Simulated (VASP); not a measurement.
# CdTe (Imm2) in VASP: further runs

CdTe is run at these levels: PBEsol; tasks: single point.

Program: VASP 6.6.1. These are calculated values, not measurements. Logs are shortened: lines on timing, memory, paths and dates and some standing lists are left out, and cuts for length are marked.

### 1 The cell of the first run

The structure is orthorhombic, space group Imm2 (No. 44). The conventional cell has a = 4.497 Å, b = 4.680 Å, c = 6.489 Å, α = 90.00°, β = 90.00°, γ = 90.00°. Within 3.7 Å of Cd (site symmetry mm2) lie 4 Te at 2.77 to 2.85 Å. Within 3.7 Å of Te (site symmetry mm2) lie 4 Cd at 2.77 to 2.85 Å.

### 2 Single point, PBEsol (strain -0.0400 x Voigt [0, 0, 0, 1, 0, 0])

INCAR reads:

```
  PREC = Accurate
  ENCUT = 500
  EDIFF = 1E-6
  ISMEAR = 0
  SIGMA = 0.05
  LREAL = False
  LASPH = True
  NELM = 120
  ALGO = Normal
  ISIF = 2
  LWAVE = False
  LCHARG = False
  GGA = PS
  NBANDS = 16
  GGA_COMPAT = False
```

KPOINTS reads:

```
regular mesh
0
Gamma
  8 8 8
```

POSCAR reads:

```
CdTe
1.0
    0.0000000000      3.1797780965      3.1797780965
    3.2446715270     -0.0648934305      3.2446715270
    3.2446715270      3.2446715270     -0.0648934305
Cd Te
1 1
Direct
    0.0000000000      0.0000000000      0.0000000000
    0.7500000000      0.7500000000      0.7500000000
```

Potentials or basis: VASP PAW PBE potentials, release 64 (Cd, Te).

On the command line:

```sh
> cat potpaw_PBE.64/Cd/POTCAR potpaw_PBE.64/Te/POTCAR > POTCAR
> mpirun -np 1 vasp_std > vasp.out
```

OUTCAR:

```text
PREC = Accurate
   ENCUT = 500
   EDIFF = 1E-6
   ISMEAR = 0
   LREAL = False
   LASPH = True
   NELM = 120
   ISIF = 2
   GGA = PS

 ion  position               nearest neighbor table
   1  0.000  0.000  0.000-   2 2.77   2 2.77   2 2.85   2 2.85
   2  0.750  0.750  0.750-   1 2.77   1 2.77   1 2.85   1 2.85

  LATTYP: Found a body centered orthorhombic cell.
 ALAT       =     4.4968853094
 B/A-ratio  =     1.0408163265
 C/A-ratio  =     1.4430750636

  Lattice vectors:

 A1 = (  -3.2446715270,   0.0648934305,  -3.2446715270)
 A2 = (  -3.2446715270,  -0.0648934305,   3.2446715270)
 A3 = (   3.2446715270,   3.2446715270,  -0.0648934305)

Analysis of symmetry for initial positions (statically):
=====================================================================
 Subroutine PRICEL returns:
 Original cell was already a primitive cell.

 Routine SETGRP: Setting up the symmetry group for a
 body centered orthorhombic supercell.

 Subroutine GETGRP returns: Found  4 space group operations
 (whereof  4 operations were pure point group operations)
 out of a pool of  8 trial point group operations.

The static configuration has the point symmetry C_2v.

Analysis of symmetry for dynamics (positions and initial velocities):
=====================================================================
 Subroutine PRICEL returns:
 Original cell was already a primitive cell.

 Routine SETGRP: Setting up the symmetry group for a
 body centered orthorhombic supercell.

 Subroutine GETGRP returns: Found  4 space group operations
 (whereof  4 operations were pure point group operations)
 out of a pool of  8 trial point group operations.

The dynamic configuration has the point symmetry C_2v.

 Subroutine INISYM returns: Found  4 space group operations
 (whereof  4 operations are pure point group operations),
 and found     1 'primitive' translations

----------------------------------------------------------------------------------------

                                     Primitive cell

  volume of cell :      68.2918

  direct lattice vectors                    reciprocal lattice vectors
     0.000000000  3.179778097  3.179778097    -0.154098803  0.157243677  0.157243677
     3.244671527 -0.064893431  3.244671527     0.154098803 -0.151077258  0.151077258
     3.244671527  3.244671527 -0.064893431     0.154098803  0.151077258 -0.151077258

  length of vectors
     4.496885309  4.589117322  4.589117322     0.270550530  0.263429530  0.263429530

  position of ions in fractional coordinates (direct lattice)
     0.000000000  0.000000000  0.000000000
     0.750000000  0.750000000  0.750000000

  ion indices of the primitive-cell ions
   primitive index   ion index
                 1           1
                 2           2

----------------------------------------------------------------------------------------

 KPOINTS: regular mesh

Automatic generation of k-mesh.
 Grid dimensions read from file:
 generate k-points for:    8    8    8

 Generating k-lattice:

  Cartesian coordinates                     Fractional coordinates (reciprocal lattice)
    -0.019262350  0.019655460  0.019655460     0.125000000  0.000000000  0.000000000
     0.019262350 -0.018884657  0.018884657     0.000000000  0.125000000  0.000000000
     0.019262350  0.018884657 -0.018884657     0.000000000  0.000000000  0.125000000

  Length of vectors
     0.033818816  0.032928691  0.032928691

  Shift w.r.t. Gamma in fractional coordinates (k-lattice)
     0.000000000  0.000000000  0.000000000

 Subroutine IBZKPT returns following result:
 ===========================================

 Found     95 irreducible k-points:

 Following reciprocal coordinates:
            Coordinates               Weight
  0.000000  0.000000  0.000000      1.000000
  0.125000  0.000000  0.000000      4.000000
  0.250000  0.000000  0.000000      4.000000
  0.375000  0.000000  0.000000      4.000000
  0.500000  0.000000  0.000000      2.000000
  0.000000  0.125000 -0.000000      4.000000
[... 16 lines left out ...]
  0.125000  0.375000 -0.000000      8.000000
  0.250000  0.375000 -0.000000      8.000000
 [... further k-points ...]
   k-points           NKPTS =     95   k-points in BZ     NKDIM =     95   number of bands    NBANDS=     16
   number of dos      NEDOS =    301   number of ions     NIONS =      2
   total plane-waves  NPLWV =  46656
   dimension x,y,z NGX =    36 NGY =   36 NGZ =   36
   dimension x,y,z NGXF=    72 NGYF=   72 NGZF=   72
   ions per type =               1   1
   NGX,Y,Z   is equivalent  to a cutoff of  13.31, 13.04, 13.04 a.u.
   NGXF,Y,Z  is equivalent  to a cutoff of  26.62, 26.08, 26.08 a.u.
 SYSTEM =  unknown system
   PREC   = accura    normal or accurate (medium, high low for compatibility)
   ISTART =      0    job   : 0-new  1-cont  2-samecut
   ICHARG =      2    charge: 1-file 2-atom 10-const
   ISPIN  =      1    spin polarized calculation?
   LNONCOLLINEAR =      F non collinear calculations
   LSORBIT =      F    spin-orbit coupling
   LASPH  =      T    aspherical Exc in radial PAW
   ENCUT  =  500.0 eV  36.75 Ry    6.06 a.u.   8.20  8.37  8.37*2*pi/ulx,y,z
   NELM   =    120;   NELMIN=  2; NELMDL= -5     # of ELM steps
   EDIFF  = 0.1E-05   stopping-criterion for ELM
   LREAL  =      F    real-space projection
   EDIFFG = 0.1E-04   stopping-criterion for IOM
   NSW    =      0    number of steps for IOM
   IBRION =     -1    ionic relax: 0-MD 1-quasi-New 2-CG
   NFREE  =      0    steps in history (QN), initial steepest desc. (CG)
   ISIF   =      2    stress and relaxation
   ISYM   =      2    0-nonsym 1-usesym 2-fastsym
   POTIM  = 0.5000    time-step for ionic-motion
   TEBEG  =    0.0;   TEEND  =   0.0 temperature during run
   PSTRESS=    0.0 pullay stress
   NELECT =      18.0000    total number of electrons
   NUPDOWN=      -1.0000    fix difference up-down
   EMIN   =  10.00;   EMAX   =-10.00  energy-range for DOS
   EFERMI =   0.00;   METHOD = LEGACY
   ISMEAR =     0;   SIGMA  =   0.05  broadening in eV -4-tet -1-fermi 0-gaus
   EFERMI_NEDOS =   21; number of points for ismear=-14 and -15
   IALGO  =     38    algorithm
   IMIX   =      4    mixing-type and parameters
     AMIX     =   0.40;   BMIX     =  1.00
     AMIX_MAG =   1.60;   BMIX_MAG =  1.00
  volume/ion in A,a.u.               =      34.15       230.43
  Fermi-wavevector in a.u.,A,eV,Ry     =   1.049646  1.983543 14.990310  1.101757
  Thomas-Fermi vector in A             =   2.184617
   LORBIT       =      0    0 simple, 1 ext, 2 COOP (PROOUT), +10 PAW based schemes
   GGA     = PS    functional components
   LHFCALC =     F    Hartree Fock is set to
   AEXX    =    0.0000 exact exchange contribution
   IVDW    =     0    specifies the selected vdW correction
   LEPSILON=     F    determine dielectric tensor
   LRPA    =     F    only Hartree local field effects (RPA)
 non-spin polarized calculation
 Gauss-broadening in eV      SIGMA  =   0.05
  energy-cutoff  :      500.00
  volume of cell :       68.29
 maximum number of plane-waves:      1751
 NGX is ok and might be reduce to    36
   NGX = 17   NGY = 17   NGZ = 17

 number of electron      17.9999998 magnetization

 Free energy of the ion-electron system (eV)
  ---------------------------------------------------
  ext. energy  EPLUGINS =         0.00000000
  ---------------------------------------------------
  free energy    TOTEN  =        -5.47643997 eV

  energy without entropy =       -5.47643997  energy(sigma->0) =       -5.47643997

 E-fermi :   2.4523     XC(G=0):  -8.7656

 val. band max:        2.2455167465   @ k =   0.0000   0.0000   0.0000
 cond. band min:       2.8390788881   @ k =   0.0000   0.0000   0.0000
 fundamental gap:      0.5935621416
 Fermi energy:         2.4523397141

 k-point     1 :       0.0000    0.0000    0.0000
  band No.  band energies     occupation
      1      -9.0174      2.00000
      2      -6.0857      2.00000
      3      -6.0663      2.00000
      4      -6.0488      2.00000
      5      -5.8043      2.00000
      6      -5.8035      2.00000
[... 8 lines left out ...]
     15      11.5216      0.00000
     16      11.5323      0.00000

 k-point     2 :       0.1250    0.0000    0.0000
  band No.  band energies     occupation
      1      -8.9555      2.00000
      2      -6.0629      2.00000
      3      -6.0370      2.00000
      4      -6.0309      2.00000
      5      -5.8055      2.00000
      6      -5.8051      2.00000
[... 8 lines left out ...]
     15      10.6644      0.00000
     16      10.8022      0.00000

 k-point     3 :       0.2500    0.0000    0.0000
  band No.  band energies     occupation
      1      -8.8057      2.00000
      2      -6.0313      2.00000
      3      -6.0111      2.00000
      4      -5.8785      2.00000
      5      -5.8058      2.00000
      6      -5.8047      2.00000
[... 8 lines left out ...]
     15      10.3909      0.00000
     16      10.6322      0.00000

 k-point     4 :       0.3750    0.0000    0.0000
  band No.  band energies     occupation
      1      -8.6574      2.00000
      2      -6.0066      2.00000
      3      -5.9906      2.00000
      4      -5.8007      2.00000
      5      -5.8003      2.00000
      6      -5.6112      2.00000
[... 8 lines left out ...]
     15      11.1863      0.00000
     16      11.5343      0.00000
[... 324 lines left out ...]
 k-point    22 :       0.0000    0.3750   -0.0000
  band No.  band energies     occupation
      1      -8.6877      2.00000
      2      -6.0315      2.00000
      3      -6.0128      2.00000
      4      -5.7995      2.00000
      5      -5.7973      2.00000
      6      -5.6274      2.00000
[... 8 lines left out ...]
     15      11.2444      0.00000
     16      11.5624      0.00000

 k-point    23 :       0.1250    0.3750   -0.0000
  band No.  band energies     occupation
      1      -8.6945      2.00000
      2      -6.0241      2.00000
      3      -5.9996      2.00000
      4      -5.8274      2.00000
      5      -5.7921      2.00000
      6      -5.6677      2.00000
[... 8 lines left out ...]
     15      11.3849      0.00000
     16      11.9384      0.00000

 k-point    24 :       0.2500    0.3750   -0.0000
  band No.  band energies     occupation
      1      -8.6428      2.00000
      2      -5.9815      2.00000
      3      -5.9626      2.00000
      4      -5.8727      2.00000
      5      -5.7850      2.00000
      6      -5.6328      2.00000
[... 8 lines left out ...]
     15      12.4382      0.00000
     16      13.2215      0.00000

 [... further k-points ...]
[... 5 lines left out ...]
  --------------------------------------------------------------------------------------
  -------------------------------------------------------------------------------------
  Total        0.1093449      0.1182544      0.1182544      0.0000000      0.6494560      0.0000000
  in kB        2.5653150      2.7743387      2.7743387      0.0000000     15.2367322      0.0000000
  external PRESSURE =       2.7046641 kB  Pullay stress =       0.0000000 kB

 VOLUME and BASIS-vectors are now :
 -----------------------------------------------------------------------------
  energy-cutoff  :      500.00
  volume of cell :       68.29
      direct lattice vectors                 reciprocal lattice vectors
     0.000000000  3.179778097  3.179778097    -0.154098803  0.157243677  0.157243677
     3.244671527 -0.064893431  3.244671527     0.154098803 -0.151077258  0.151077258
     3.244671527  3.244671527 -0.064893431     0.154098803  0.151077258 -0.151077258

 POSITION                                       TOTAL-FORCE (eV/Angst)
 -----------------------------------------------------------------------------------
      0.00000      0.00000      0.00000         0.237127     -0.000000     -0.000000
      4.86701      4.76967      4.76967        -0.237127      0.000000      0.000000
 -----------------------------------------------------------------------------------
    total drift:                                0.000024      0.000000      0.000000

  FREE ENERGIE OF THE ION-ELECTRON SYSTEM (eV)
  ---------------------------------------------------
  free  energy   TOTEN  =        -5.4764399739 eV

  energy  without entropy=       -5.4764399739  energy(sigma->0) =       -5.47643997
```

Wall time 1.7 min (1 thread of AMD EPYC 9R45 (Zen 5), shared host); peak memory 0.23 GiB.

Results:

* Free energy: -5.4764 eV
* Pressure: 0.3 GPa
* Largest force: 0.237 eV/Å
* Band gap on the k mesh: 0.59 eV

Forces in eV/Å, atoms in the order of the input:
```
Cd   0.237  0.000  0.000
Te  -0.237  0.000  0.000
```

Caveat: the cell differs from its parent crystal (strain -0.0400 x Voigt [0, 0, 0, 1, 0, 0]); the PAW data sets were made with another functional, which shifts forces and pressure a little; spin-orbit coupling is left out, which moves the levels of the heavy elements.

(Part 1 of 3 ends here.)
